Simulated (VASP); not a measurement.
# MgVCl2O (Cm) in VASP: single point with PBE

Aim: the single point of MgVCl2O with PBE.

Everything below comes from runs of VASP 6.6.1. Logs are shortened: lines on timing, memory, paths and dates and some standing lists are left out, and cuts for length are marked.

## (1) The cell of the first run

Symmetry: Cm, No. 8, monoclinic system. Conventional cell: a = 13.241 Å, b = 3.923 Å, c = 4.318 Å, α = 90.00°, β = 108.86°, γ = 90.00°. V (site symmetry m) has 2 O at 2.16 Å and 4 Cl at 2.54 to 2.58 Å and 4 Mg at 2.91 to 2.93 Å within 3.0 Å. Cl (site symmetry m) has 2 V at 2.54 Å and 2 Mg at 2.75 to 2.80 Å and 1 Cl at 3.29 Å and 4 O at 3.35 to 3.38 Å within 3.4 Å. Within 3.4 Å of Cl (site symmetry m) lie 2 V at 2.58 Å and 2 Mg at 2.65 to 2.66 Å and 1 Cl at 3.29 Å and 4 O at 3.33 Å. Mg (site symmetry m) has 2 O at 1.96 Å and 4 Cl at 2.65 to 2.80 Å and 4 V at 2.91 to 2.93 Å within 3.0 Å. O (site symmetry m) has 2 Mg at 1.96 Å and 2 V at 2.16 Å within 2.6 Å.

## (2) Single point, PBE

INCAR

```
SYSTEM = MgVCl2O
PREC = Accurate
ENCUT = 520
EDIFF = 1E-6
ISMEAR = -1
SIGMA = 0.05
LREAL = .False.
LASPH = .True.
NELM = 80
ALGO = Fast
ISIF = 2
LWAVE = .False.
LCHARG = .False.
GGA = PE
NBANDS = 26
```

KPOINTS

```
Automatic mesh
0
Gamma
  7 7 7
  0 0 0
```

POSCAR

```
MgVCl2O
1.0
    6.6203369699     -1.9615760065      0.0000000000
    6.6203369699      1.9615760065      0.0000000000
   -1.3957237544      0.0000000000      4.0863273679
V Cl Mg O
1 2 1 1
Direct
    0.0014305000      0.0014305000      0.9784580000
    0.6302280000      0.6302280000      0.1115470000
    0.3677760000      0.3677760000      0.8464830000
    0.4909220000      0.4909220000      0.4664290000
    0.9960985000      0.9960985000      0.4735920000
```

Potentials or basis: VASP PAW PBE potentials, release 64 (V_sv, Cl, Mg, O).

Command:

```sh
> cat potpaw_PBE.64/V_sv/POTCAR potpaw_PBE.64/Cl/POTCAR potpaw_PBE.64/Mg/POTCAR potpaw_PBE.64/O/POTCAR > POTCAR
> mpirun -np 1 vasp_std > vasp.out
```

OUTCAR:

```text
SYSTEM = MgVCl2O
   PREC = Accurate
   ENCUT = 520
   EDIFF = 1E-6
   ISMEAR = -1
   LREAL = .False.
   LASPH = .True.
   NELM = 80
   ISIF = 2
   GGA = PE

 ion  position               nearest neighbor table
   1  0.001  0.001  0.978-   5 2.16   5 2.16   2 2.54   2 2.54   3 2.58   3 2.58   4 2.91   4 2.91
                             4 2.93   4 2.93
   2  0.630  0.630  0.112-   1 2.54   1 2.54   4 2.75   4 2.80
   3  0.368  0.368  0.846-   1 2.58   1 2.58   4 2.65   4 2.66
   4  0.491  0.491  0.466-   5 1.96   5 1.96   3 2.65   3 2.66   2 2.75   2 2.80   1 2.91   1 2.91
                             1 2.93   1 2.93
   5  0.996  0.996  0.474-   4 1.96   4 1.96   1 2.16   1 2.16

  LATTYP: Found a base centered monoclinic cell.
 ALAT       =    13.2406739398
 B/A-ratio  =     0.2962954930
 C/A-ratio  =     0.3261250072
 COS(beta)  =    -0.3232252480

  Lattice vectors:

 A1 = (   6.6203369699,  -1.9615760065,   0.0000000000)
 A2 = (   6.6203369699,   1.9615760065,   0.0000000000)
 A3 = (  -1.3957237544,   0.0000000000,   4.0863273679)

Analysis of symmetry for initial positions (statically):
=====================================================================
 Subroutine PRICEL returns:
 Original cell was already a primitive cell.

 Routine SETGRP: Setting up the symmetry group for a
 base centered monoclinic supercell.

 Subroutine GETGRP returns: Found  2 space group operations
 (whereof  2 operations were pure point group operations)
 out of a pool of  4 trial point group operations.

The static configuration has the point symmetry C_1h.

Analysis of symmetry for dynamics (positions and initial velocities):
=====================================================================
 Subroutine PRICEL returns:
 Original cell was already a primitive cell.

 Routine SETGRP: Setting up the symmetry group for a
 base centered monoclinic supercell.

 Subroutine GETGRP returns: Found  2 space group operations
 (whereof  2 operations were pure point group operations)
 out of a pool of  4 trial point group operations.

The dynamic configuration has the point symmetry C_1h.

 Subroutine INISYM returns: Found  2 space group operations
 (whereof  2 operations are pure point group operations),
 and found     1 'primitive' translations

----------------------------------------------------------------------------------------

                                     Primitive cell

  volume of cell :     106.1325

  direct lattice vectors                    reciprocal lattice vectors
     6.620336970 -1.961576007  0.000000000     0.075524857 -0.254897082  0.025796229
     6.620336970  1.961576007  0.000000000     0.075524857  0.254897082  0.025796229
    -1.395723754  0.000000000  4.086327368     0.000000000  0.000000000  0.244718523

  length of vectors
     6.904827443  6.904827443  4.318114885     0.267099180  0.267099180  0.244718523

  position of ions in fractional coordinates (direct lattice)
     0.001430500  0.001430500  0.978458000
     0.630228000  0.630228000  0.111547000
     0.367776000  0.367776000  0.846483000
     0.490922000  0.490922000  0.466429000
     0.996098500  0.996098500  0.473592000

  ion indices of the primitive-cell ions
   primitive index   ion index
                 1           1
                 2           2
                 3           3
                 4           4
                 5           5

----------------------------------------------------------------------------------------

 KPOINTS: Automatic mesh

Automatic generation of k-mesh.
 Grid dimensions read from file:
 generate k-points for:    7    7    7

 Generating k-lattice:

  Cartesian coordinates                     Fractional coordinates (reciprocal lattice)
     0.010789265 -0.036413869  0.003685176     0.142857143  0.000000000 -0.000000000
     0.010789265  0.036413869  0.003685176     0.000000000  0.142857143 -0.000000000
     0.000000000  0.000000000  0.034959789     0.000000000  0.000000000  0.142857143

  Length of vectors
     0.038157026  0.038157026  0.034959789

  Shift w.r.t. Gamma in fractional coordinates (k-lattice)
     0.000000000  0.000000000  0.000000000

 Subroutine IBZKPT returns following result:
 ===========================================

 Found    100 irreducible k-points:

 Following reciprocal coordinates:
            Coordinates               Weight
  0.000000  0.000000  0.000000      1.000000
  0.142857  0.000000  0.000000      4.000000
  0.285714  0.000000  0.000000      4.000000
  0.428571  0.000000  0.000000      4.000000
  0.142857  0.142857  0.000000      2.000000
  0.285714  0.142857  0.000000      4.000000
[... 16 lines left out ...]
 -0.142857 -0.000000  0.142857      4.000000
  0.142857  0.142857  0.142857      2.000000
 [... further k-points ...]
   k-points           NKPTS =    100   k-points in BZ     NKDIM =    100   number of bands    NBANDS=     26
   number of dos      NEDOS =    301   number of ions     NIONS =      5
   total plane-waves  NPLWV =  93312
   dimension x,y,z NGX =    54 NGY =   54 NGZ =   32
   dimension x,y,z NGXF=   108 NGYF=  108 NGZF=   64
   ions per type =               1   2   1   1
   NGX,Y,Z   is equivalent  to a cutoff of  13.00, 13.00, 12.32 a.u.
   NGXF,Y,Z  is equivalent  to a cutoff of  26.00, 26.00, 24.64 a.u.
 SYSTEM =  MgVCl2O
   PREC   = accura    normal or accurate (medium, high low for compatibility)
   ISTART =      0    job   : 0-new  1-cont  2-samecut
   ICHARG =      2    charge: 1-file 2-atom 10-const
   ISPIN  =      1    spin polarized calculation?
   LNONCOLLINEAR =      F non collinear calculations
   LSORBIT =      F    spin-orbit coupling
   LASPH  =      T    aspherical Exc in radial PAW
   ENCUT  =  520.0 eV  38.22 Ry    6.18 a.u.  12.84 12.84  8.03*2*pi/ulx,y,z
   NELM   =     80;   NELMIN=  2; NELMDL= -5     # of ELM steps
   EDIFF  = 0.1E-05   stopping-criterion for ELM
   LREAL  =      F    real-space projection
   EDIFFG = 0.1E-04   stopping-criterion for IOM
   NSW    =      0    number of steps for IOM
   IBRION =     -1    ionic relax: 0-MD 1-quasi-New 2-CG
   NFREE  =      0    steps in history (QN), initial steepest desc. (CG)
   ISIF   =      2    stress and relaxation
   ISYM   =      2    0-nonsym 1-usesym 2-fastsym
   POTIM  = 0.5000    time-step for ionic-motion
   TEBEG  =    0.0;   TEEND  =   0.0 temperature during run
   PSTRESS=    0.0 pullay stress
   NELECT =      35.0000    total number of electrons
   NUPDOWN=      -1.0000    fix difference up-down
   EMIN   =  10.00;   EMAX   =-10.00  energy-range for DOS
   EFERMI =   0.00;   METHOD = LEGACY
   ISMEAR =    -1;   SIGMA  =   0.05  broadening in eV -4-tet -1-fermi 0-gaus
   EFERMI_NEDOS =   21; number of points for ismear=-14 and -15
   IALGO  =     68    algorithm
   IMIX   =      4    mixing-type and parameters
     AMIX     =   0.40;   BMIX     =  1.00
     AMIX_MAG =   1.60;   BMIX_MAG =  1.00
  volume/ion in A,a.u.               =      21.23       143.24
  Fermi-wavevector in a.u.,A,eV,Ry     =   1.131049  2.137373 17.405547  1.279272
  Thomas-Fermi vector in A             =   2.267747
   LORBIT       =      0    0 simple, 1 ext, 2 COOP (PROOUT), +10 PAW based schemes
   GGA     = PE    functional components
   LHFCALC =     F    Hartree Fock is set to
   AEXX    =    0.0000 exact exchange contribution
   IVDW    =     0    specifies the selected vdW correction
   LEPSILON=     F    determine dielectric tensor
   LRPA    =     F    only Hartree local field effects (RPA)
 non-spin polarized calculation
 RMM-DIIS sequential band-by-band and
  energy-cutoff  :      520.00
  volume of cell :      106.13
 maximum number of plane-waves:      2878
 NGX is ok and might be reduce to    54
   NGX = 25   NGY = 25   NGZ = 17

 number of electron      34.9999999 magnetization

 Free energy of the ion-electron system (eV)
  ---------------------------------------------------
  ext. energy  EPLUGINS =         0.00000000
  ---------------------------------------------------
  free energy    TOTEN  =       -25.87584032 eV

  energy without entropy =      -25.79940885  energy(sigma->0) =      -25.83762458

 E-fermi :   3.7175     XC(G=0):  -8.3916

 val. band max:        3.7161050967   @ k =  -0.4286   0.2857   0.1429
 cond. band min:       3.7184160666   @ k =   0.4286   0.1429   0.4286
 fundamental gap:      0.0023109699
 Fermi energy:         3.7175435490

 k-point     1 :       0.0000    0.0000    0.0000
  band No.  band energies     occupation
      1     -61.0178      2.00000
      2     -35.0801      2.00000
      3     -34.8731      2.00000
      4     -34.7478      2.00000
      5     -15.7420      2.00000
      6     -13.6118      2.00000
[... 18 lines left out ...]
     25       8.9245      0.00000
     26       9.6285      0.00000

 k-point     2 :       0.1429    0.0000    0.0000
  band No.  band energies     occupation
      1     -61.0177      2.00000
      2     -35.0800      2.00000
      3     -34.8727      2.00000
      4     -34.7503      2.00000
      5     -15.7111      2.00000
      6     -13.5869      2.00000
[... 18 lines left out ...]
     25       9.4947      0.00000
     26       9.7248      0.00000

 k-point     3 :       0.2857    0.0000    0.0000
  band No.  band energies     occupation
      1     -61.0175      2.00000
      2     -35.0797      2.00000
      3     -34.8718      2.00000
      4     -34.7559      2.00000
      5     -15.6404      2.00000
      6     -13.5306      2.00000
[... 572 lines left out ...]
 k-point    23 :      -0.1429   -0.0000    0.1429
  band No.  band energies     occupation
      1     -61.0177      2.00000
      2     -35.0818      2.00000
      3     -34.8727      2.00000
      4     -34.7502      2.00000
      5     -15.6681      2.00000
      6     -13.5863      2.00000
[... 18 lines left out ...]
     25       9.2053      0.00000
     26       9.5476      0.00000

 k-point    24 :       0.1429    0.1429    0.1429
  band No.  band energies     occupation
      1     -61.0177      2.00000
      2     -35.0819      2.00000
      3     -34.8730      2.00000
      4     -34.7478      2.00000
      5     -15.6969      2.00000
      6     -13.5918      2.00000
[... 18 lines left out ...]
     25       8.8976      0.00000
     26       9.4315      0.00000

 [... further k-points ...]

------------------------ aborting loop because EDIFF is reached ----------------------------------------

  FORCE on cell =-STRESS in cart. coord.  units (eV):
  Direction    XX          YY          ZZ          XY          YZ          ZX
  --------------------------------------------------------------------------------------
  -------------------------------------------------------------------------------------
  Total       -1.6302283     -2.1670794     -5.5904515      0.0000000      0.0000000      1.4957350
  in kB      -24.6099437    -32.7142535    -84.3935161      0.0000000      0.0000000     22.5796314
  external PRESSURE =     -47.2392378 kB  Pullay stress =       0.0000000 kB

 VOLUME and BASIS-vectors are now :
 -----------------------------------------------------------------------------
  energy-cutoff  :      520.00
  volume of cell :      106.13
      direct lattice vectors                 reciprocal lattice vectors
     6.620336970 -1.961576007  0.000000000     0.075524857 -0.254897082  0.025796229
     6.620336970  1.961576007  0.000000000     0.075524857  0.254897082  0.025796229
    -1.395723754  0.000000000  4.086327368     0.000000000  0.000000000  0.244718523

 POSITION                                       TOTAL-FORCE (eV/Angst)
 -----------------------------------------------------------------------------------
     -1.34672      0.00000      3.99830        -0.139344      0.000000     -0.053805
      8.18895      0.00000      0.45582        -0.356171      0.000000     -0.142618
      3.68815      0.00000      3.45901         0.307674      0.000000      0.100055
      5.84913      0.00000      1.90598         0.054501      0.000000      0.041293
     12.52801      0.00000      1.93525         0.133340      0.000000      0.055075
 -----------------------------------------------------------------------------------
    total drift:                               -0.000396      0.000000     -0.000949

  FREE ENERGIE OF THE ION-ELECTRON SYSTEM (eV)
  ---------------------------------------------------
  free  energy   TOTEN  =       -25.8758403150 eV

  energy  without entropy=      -25.7994088523  energy(sigma->0) =      -25.83762458
```

It took 10 min on 1 thread of Oxide Virtual Turin-like, shared host; peak memory 0.46 GiB.

What came out:

```yaml
Free_energy: -25.8758 eV
Pressure: -4.7 GPa
Largest_force: 0.384 eV/Å
Band_gap_on_the_k_mesh: zero (an odd number of electrons rules out a gap without spin polarisation)
```

Forces in eV/Å, atoms in the order of the input:
```
V   -0.139  0.000 -0.054
Cl  -0.356  0.000 -0.143
Cl   0.308  0.000  0.100
Mg   0.055  0.000  0.041
O    0.133  0.000  0.055
```

Levels at points of the mesh, in eV from the Fermi level:
```csv
k point,band 13,band 14,band 15,band 16,band 17,band 18,band 19,band 20,band 21,band 22
"(0.00, 0.00, 0.00)",-4.72,-4.40,-4.13,-3.84,-0.57,-0.32,0.11,0.95,1.12,1.25
```

Caveat: the stress differs along the axes, from -8 to -2 GPa; an odd number of electrons without spin polarisation forces a metal; a magnetic or distorted state may lie lower; the run has no spin polarisation; semilocal functionals often make such compounds metallic where correlation or magnetic order opens a gap, which also shifts bond lengths.
